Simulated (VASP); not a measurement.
# RbCoAs2Ir (I-4m2) in VASP: single point with PBEsol

Aim: the single point of RbCoAs2Ir with PBEsol.

Everything below comes from runs of VASP 6.6.1. Logs are shortened: lines on timing, memory, paths and dates and some standing lists are left out, and cuts for length are marked.

## (1) The cell of the first run

The structure is tetragonal, space group I-4m2 (No. 119). Conventional cell: a = 3.859 Å, b = 3.859 Å, c = 14.068 Å, α = 90.00°, β = 90.00°, γ = 90.00°. Within 4.6 Å of Rb (site symmetry -4m2) lie 8 As at 3.46 Å and 4 Rb at 3.86 Å and 4 Co at 4.01 Å and 4 Ir at 4.01 Å. Co (site symmetry -4m2) has 4 As at 2.38 Å and 4 Ir at 2.73 Å within 3.1 Å. As (site symmetry 2mm) has 2 Co at 2.38 Å and 2 Ir at 2.38 Å within 3.1 Å. Within 3.1 Å of Ir (site symmetry -4m2) lie 4 As at 2.38 Å and 4 Co at 2.73 Å.

## (2) Single point, PBEsol

The input, INCAR:

```
SYSTEM = RbCoAs2Ir
PREC = Accurate ; ENCUT = 520
EDIFF = 1E-6 ; ISMEAR = 0
SIGMA = 0.1 ; LREAL = .FALSE.
LASPH = .TRUE. ; NELM = 80
ALGO = Fast ; ISIF = 2
LWAVE = .FALSE. ; LCHARG = .FALSE.
GGA = PS ; NBANDS = 26
```

The input, KPOINTS:

```
regular mesh
0
G
  12 12 12
  0 0 0
```

The input, POSCAR:

```
RbCoAs2Ir
1.0
   -1.9294624306      1.9294624306      7.0342124166
    1.9294624306     -1.9294624306      7.0342124166
    1.9294624306      1.9294624306     -7.0342124166
Rb Co As Ir
1 1 2 1
Direct
    0.0000000000      0.0000000000      0.0000000000
    0.2500000000      0.7500000000      0.5000000000
    0.3484948633      0.3484948633      0.0000000000
    0.6515051367      0.6515051367      0.0000000000
    0.7500000000      0.2500000000      0.5000000000
```

Potentials or basis: VASP PAW PBE potentials, release 64 (Rb_sv, Co, As, Ir).

Run with:

```console
$ cat potpaw_PBE.64/Rb_sv/POTCAR potpaw_PBE.64/Co/POTCAR potpaw_PBE.64/As/POTCAR potpaw_PBE.64/Ir/POTCAR > POTCAR
$ mpirun -np 1 vasp_std > vasp.out
```

OUTCAR:

```text
SYSTEM = RbCoAs2Ir
   PREC = Accurate
   ENCUT = 520
   EDIFF = 1E-6
   ISMEAR = 0
   LREAL = .FALSE.
   LASPH = .TRUE.
   NELM = 80
   ISIF = 2
   GGA = PS

 ion  position               nearest neighbor table
   1  0.000  0.000  0.000-   4 3.46   4 3.46   4 3.46   3 3.46   4 3.46   3 3.46   3 3.46   3 3.46
                             2 4.01   5 4.01   5 4.01   2 4.01   5 4.01   2 4.01   2 4.01   5 4.01
   2  0.250  0.750  0.500-   3 2.38   4 2.38   3 2.38   4 2.38   5 2.73   5 2.73   5 2.73   5 2.73
                             1 4.01   1 4.01   1 4.01   1 4.01
   3  0.348  0.348  0.000-   2 2.38   5 2.38   2 2.38   5 2.38   1 3.46   1 3.46   1 3.46   1 3.46

   4  0.652  0.652  0.000-   2 2.38   5 2.38   2 2.38   5 2.38   1 3.46   1 3.46   1 3.46   1 3.46

   5  0.750  0.250  0.500-   3 2.38   4 2.38   3 2.38   4 2.38   2 2.73   2 2.73   2 2.73   2 2.73
                             1 4.01   1 4.01   1 4.01   1 4.01

  LATTYP: Found a body centered tetragonal cell.
 ALAT       =     3.8589248612
 C/A-ratio  =     3.6456850909

  Lattice vectors:

 A1 = (  -1.9294624306,   1.9294624306,   7.0342124166)
 A2 = (   1.9294624306,  -1.9294624306,   7.0342124166)
 A3 = (   1.9294624306,   1.9294624306,  -7.0342124166)

Analysis of symmetry for initial positions (statically):
=====================================================================
 Subroutine PRICEL returns:
 Original cell was already a primitive cell.

 Routine SETGRP: Setting up the symmetry group for a
 body centered tetragonal supercell.

 Subroutine GETGRP returns: Found  8 space group operations
 (whereof  8 operations were pure point group operations)
 out of a pool of 16 trial point group operations.

The static configuration has the point symmetry D_2d.

Analysis of symmetry for dynamics (positions and initial velocities):
=====================================================================
 Subroutine PRICEL returns:
 Original cell was already a primitive cell.

 Routine SETGRP: Setting up the symmetry group for a
 body centered tetragonal supercell.

 Subroutine GETGRP returns: Found  8 space group operations
 (whereof  8 operations were pure point group operations)
 out of a pool of 16 trial point group operations.

The dynamic configuration has the point symmetry D_2d.

 Subroutine INISYM returns: Found  8 space group operations
 (whereof  8 operations are pure point group operations),
 and found     1 'primitive' translations

----------------------------------------------------------------------------------------

                                     Primitive cell

  volume of cell :     104.7486

  direct lattice vectors                    reciprocal lattice vectors
    -1.929462431  1.929462431  7.034212417     0.000000000  0.259139537  0.071081163
     1.929462431 -1.929462431  7.034212417     0.259139537  0.000000000  0.071081163
     1.929462431  1.929462431 -7.034212417     0.259139537  0.259139537  0.000000000

  length of vectors
     7.544918480  7.544918480  7.544918480     0.268711427  0.268711427  0.366478647

  position of ions in fractional coordinates (direct lattice)
     0.000000000  0.000000000  0.000000000
     0.250000000  0.750000000  0.500000000
     0.348494863  0.348494863  0.000000000
     0.651505137  0.651505137  0.000000000
     0.750000000  0.250000000  0.500000000

  ion indices of the primitive-cell ions
   primitive index   ion index
                 1           1
                 2           2
                 3           3
                 4           4
                 5           5

----------------------------------------------------------------------------------------

 KPOINTS: regular mesh

Automatic generation of k-mesh.
 Grid dimensions read from file:
 generate k-points for:   12   12   12

 Generating k-lattice:

  Cartesian coordinates                     Fractional coordinates (reciprocal lattice)
     0.000000000  0.021594961  0.005923430     0.083333333  0.000000000 -0.000000000
     0.021594961  0.000000000  0.005923430     0.000000000  0.083333333 -0.000000000
     0.021594961  0.021594961  0.000000000     0.000000000  0.000000000  0.083333333

  Length of vectors
     0.022392619  0.022392619  0.030539887

  Shift w.r.t. Gamma in fractional coordinates (k-lattice)
     0.000000000  0.000000000  0.000000000

 Subroutine IBZKPT returns following result:
 ===========================================

 Found    163 irreducible k-points:

 Following reciprocal coordinates:
            Coordinates               Weight
  0.000000  0.000000  0.000000      1.000000
  0.083333 -0.000000  0.000000      8.000000
  0.166667  0.000000 -0.000000      8.000000
  0.250000  0.000000 -0.000000      8.000000
  0.333333  0.000000 -0.000000      8.000000
  0.416667 -0.000000  0.000000      8.000000
[... 16 lines left out ...]
  0.500000  0.166667 -0.000000     16.000000
 -0.416667  0.166667 -0.000000     16.000000
 [... further k-points ...]
   k-points           NKPTS =    163   k-points in BZ     NKDIM =    163   number of bands    NBANDS=     26
   number of dos      NEDOS =    301   number of ions     NIONS =      5
   total plane-waves  NPLWV = 175616
   dimension x,y,z NGX =    56 NGY =   56 NGZ =   56
   dimension x,y,z NGXF=   112 NGYF=  112 NGZF=  112
   ions per type =               1   1   2   1
   NGX,Y,Z   is equivalent  to a cutoff of  12.34, 12.34, 12.34 a.u.
   NGXF,Y,Z  is equivalent  to a cutoff of  24.68, 24.68, 24.68 a.u.
 SYSTEM =  RbCoAs2Ir
   PREC   = accura    normal or accurate (medium, high low for compatibility)
   ISTART =      0    job   : 0-new  1-cont  2-samecut
   ICHARG =      2    charge: 1-file 2-atom 10-const
   ISPIN  =      1    spin polarized calculation?
   LNONCOLLINEAR =      F non collinear calculations
   LSORBIT =      F    spin-orbit coupling
   LASPH  =      T    aspherical Exc in radial PAW
   ENCUT  =  520.0 eV  38.22 Ry    6.18 a.u.  14.03 14.03 14.03*2*pi/ulx,y,z
   NELM   =     80;   NELMIN=  2; NELMDL= -5     # of ELM steps
   EDIFF  = 0.1E-05   stopping-criterion for ELM
   LREAL  =      F    real-space projection
[... 7 lines left out ...]
   TEBEG  =    0.0;   TEEND  =   0.0 temperature during run
   PSTRESS=    0.0 pullay stress
   NELECT =      37.0000    total number of electrons
   NUPDOWN=      -1.0000    fix difference up-down
   EMIN   =  10.00;   EMAX   =-10.00  energy-range for DOS
   EFERMI =   0.00;   METHOD = LEGACY
   ISMEAR =     0;   SIGMA  =   0.10  broadening in eV -4-tet -1-fermi 0-gaus
   EFERMI_NEDOS =   21; number of points for ismear=-14 and -15
   IALGO  =     68    algorithm
   IMIX   =      4    mixing-type and parameters
     AMIX     =   0.40;   BMIX     =  1.00
     AMIX_MAG =   1.60;   BMIX_MAG =  1.00
  volume/ion in A,a.u.               =      20.95       141.38
  Fermi-wavevector in a.u.,A,eV,Ry     =   1.157247  2.186880 18.221200  1.339220
  Thomas-Fermi vector in A             =   2.293860
   LORBIT       =      0    0 simple, 1 ext, 2 COOP (PROOUT), +10 PAW based schemes
   GGA     = PS    functional components
   LHFCALC =     F    Hartree Fock is set to
   AEXX    =    0.0000 exact exchange contribution
   IVDW    =     0    specifies the selected vdW correction
   LEPSILON=     F    determine dielectric tensor
   LRPA    =     F    only Hartree local field effects (RPA)
 non-spin polarized calculation
 RMM-DIIS sequential band-by-band and
 Gauss-broadening in eV      SIGMA  =   0.10
  energy-cutoff  :      520.00
  volume of cell :      104.75
 maximum number of plane-waves:      2844
   NGX = 29   NGY = 29   NGZ = 29

 number of electron      36.9999999 magnetization

 Free energy of the ion-electron system (eV)
  ---------------------------------------------------
  ext. energy  EPLUGINS =         0.00000000
  ---------------------------------------------------
  free energy    TOTEN  =       -30.80409749 eV

  energy without entropy =      -30.79669822  energy(sigma->0) =      -30.80039786

 E-fermi :   5.2321     XC(G=0): -10.3134

 val. band max:        5.2282194427   @ k =  -0.4167   0.4167   0.4167
 cond. band min:       5.2373155382   @ k =   0.3333   0.1667   0.0833
 fundamental gap:      0.0090960955
 Fermi energy:         5.2320815014

 k-point     1 :       0.0000    0.0000    0.0000
  band No.  band energies     occupation
      1     -22.5142      2.00000
      2      -7.9342      2.00000
      3      -7.2938      2.00000
      4      -6.4548      2.00000
      5      -6.4548      2.00000
      6      -5.8257      2.00000
[... 18 lines left out ...]
     25       9.4090      0.00000
     26      10.7672      0.00000

 k-point     2 :       0.0833   -0.0000    0.0000
  band No.  band energies     occupation
      1     -22.5112      2.00000
      2      -7.9026      2.00000
      3      -7.2565      2.00000
      4      -6.4878      2.00000
      5      -6.4500      2.00000
      6      -5.8474      2.00000
[... 18 lines left out ...]
     25       9.5443      0.00000
     26      10.7495      0.00000

 k-point     3 :       0.1667    0.0000   -0.0000
  band No.  band energies     occupation
      1     -22.5028      2.00000
      2      -7.8136      2.00000
      3      -7.1638      2.00000
      4      -6.5574      2.00000
      5      -6.4368      2.00000
      6      -5.9120      2.00000
[... 18 lines left out ...]
     25       9.8934      0.00000
     26      10.5516      0.00000

 k-point     4 :       0.2500    0.0000   -0.0000
  band No.  band energies     occupation
      1     -22.4914      2.00000
      2      -7.6891      2.00000
      3      -7.0768      2.00000
      4      -6.5764      2.00000
      5      -6.4186      2.00000
      6      -6.0186      2.00000
[... 18 lines left out ...]
     25      10.1750      0.00000
     26      10.5981      0.00000

 k-point     5 :       0.3333    0.0000   -0.0000
  band No.  band energies     occupation
      1     -22.4799      2.00000
      2      -7.5811      2.00000
      3      -7.0165      2.00000
      4      -6.4971      2.00000
      5      -6.4003      2.00000
      6      -6.1557      2.00000
[... 18 lines left out ...]
     25       9.8497      0.00000
     26      11.2290      0.00000

 k-point     6 :       0.4167   -0.0000    0.0000
  band No.  band energies     occupation
      1     -22.4714      2.00000
      2      -7.5429      2.00000
      3      -6.8872      2.00000
      4      -6.4912      2.00000
      5      -6.3869      2.00000
      6      -6.2312      2.00000
[... 427 lines left out ...]
 k-point    21 :       0.3333    0.1667   -0.0000
  band No.  band energies     occupation
      1     -22.4690      2.00000
      2      -7.4137      2.00000
      3      -7.0042      2.00000
      4      -6.6012      2.00000
      5      -6.3986      2.00000
      6      -6.1029      2.00000
[... 18 lines left out ...]
     25      10.7822      0.00000
     26      10.8265      0.00000

 k-point    22 :       0.4167    0.1667   -0.0000
  band No.  band energies     occupation
      1     -22.4607      2.00000
      2      -7.3968      2.00000
      3      -6.8541      2.00000
      4      -6.5604      2.00000
      5      -6.4436      2.00000
      6      -6.1523      2.00000
[... 18 lines left out ...]
     25      10.5723      0.00000
     26      10.9062      0.00000

 k-point    23 :       0.5000    0.1667   -0.0000
  band No.  band energies     occupation
      1     -22.4577      2.00000
      2      -7.4246      2.00000
      3      -6.6369      2.00000
      4      -6.5671      2.00000
      5      -6.5370      2.00000
      6      -6.1994      2.00000
[... 18 lines left out ...]
     25      10.3549      0.00000
     26      10.8171      0.00000

 k-point    24 :      -0.4167    0.1667   -0.0000
  band No.  band energies     occupation
      1     -22.4607      2.00000
      2      -7.4385      2.00000
      3      -6.7334      2.00000
      4      -6.5697      2.00000
      5      -6.4226      2.00000
      6      -6.2478      2.00000
[... 18 lines left out ...]
     25      10.2641      0.00000
     26      10.7287      0.00000

 [... further k-points ...]

------------------------ aborting loop because EDIFF is reached ----------------------------------------

  FORCE on cell =-STRESS in cart. coord.  units (eV):
  Direction    XX          YY          ZZ          XY          YZ          ZX
  --------------------------------------------------------------------------------------
  -------------------------------------------------------------------------------------
  Total        0.2919106      0.2919106      0.2958167      0.0000000      0.0000000      0.0000000
  in kB        4.4649058      4.4649058      4.5246515      0.0000000      0.0000000      0.0000000
  external PRESSURE =       4.4848211 kB  Pullay stress =       0.0000000 kB

 VOLUME and BASIS-vectors are now :
 -----------------------------------------------------------------------------
  energy-cutoff  :      520.00
  volume of cell :      104.75
      direct lattice vectors                 reciprocal lattice vectors
    -1.929462431  1.929462431  7.034212417     0.000000000  0.259139537  0.071081163
     1.929462431 -1.929462431  7.034212417     0.259139537  0.000000000  0.071081163
     1.929462431  1.929462431 -7.034212417     0.259139537  0.259139537  0.000000000

 POSITION                                       TOTAL-FORCE (eV/Angst)
 -----------------------------------------------------------------------------------
      0.00000      0.00000      0.00000         0.000000     -0.000000     -0.000000
      1.92946      0.00000      3.51711         0.000000     -0.000000     -0.000000
      0.00000      0.00000      4.90277        -0.000000      0.000000      0.077053
      0.00000      0.00000      9.16565        -0.000000      0.000000     -0.077053
      0.00000      1.92946      3.51711         0.000000     -0.000000     -0.000000
 -----------------------------------------------------------------------------------
    total drift:                               -0.000000      0.000000      0.000000

  FREE ENERGIE OF THE ION-ELECTRON SYSTEM (eV)
  ---------------------------------------------------
  free  energy   TOTEN  =       -30.8040974936 eV

  energy  without entropy=      -30.7966982226  energy(sigma->0) =      -30.80039786
```

It took 31 min on 1 thread of Oxide Virtual Turin-like, shared host; peak memory 0.77 GiB.

Results:

* Free energy: -30.8041 eV
* Pressure: 0.4 GPa
* Largest force: 0.077 eV/Å
* Band gap on the k mesh: zero (an odd number of electrons rules out a gap without spin polarisation)

Forces in eV/Å, atoms in the order of the input:
```
Rb   0.000  0.000  0.000
Co   0.000  0.000  0.000
As   0.000  0.000  0.077
As   0.000  0.000 -0.077
Ir   0.000  0.000  0.000
```

Levels at points of the mesh, in eV from the Fermi level:
```
           k point  band 16  band 17  band 18  band 19  band 20  band 21
(0.00, 0.00, 0.00)    -0.75    -0.41    -0.41     0.16     1.42     2.19
(0.50, 0.00, 0.00)    -2.14    -1.61    -1.46     0.66     0.93     1.68
(0.50, 0.50, 0.00)    -2.25    -1.50    -1.17    -1.11    -1.10     0.35
(0.50, 0.50, 0.50)    -0.76    -0.71    -0.33    -0.33     0.16     2.78
```

Caveat: the PAW data sets were made with another functional, which shifts forces and pressure a little; spin-orbit coupling is left out, which moves the levels of the heavy elements; the run has no spin polarisation. Spin polarisation is off, so any magnetic state and its effect on volume and gap are missing.
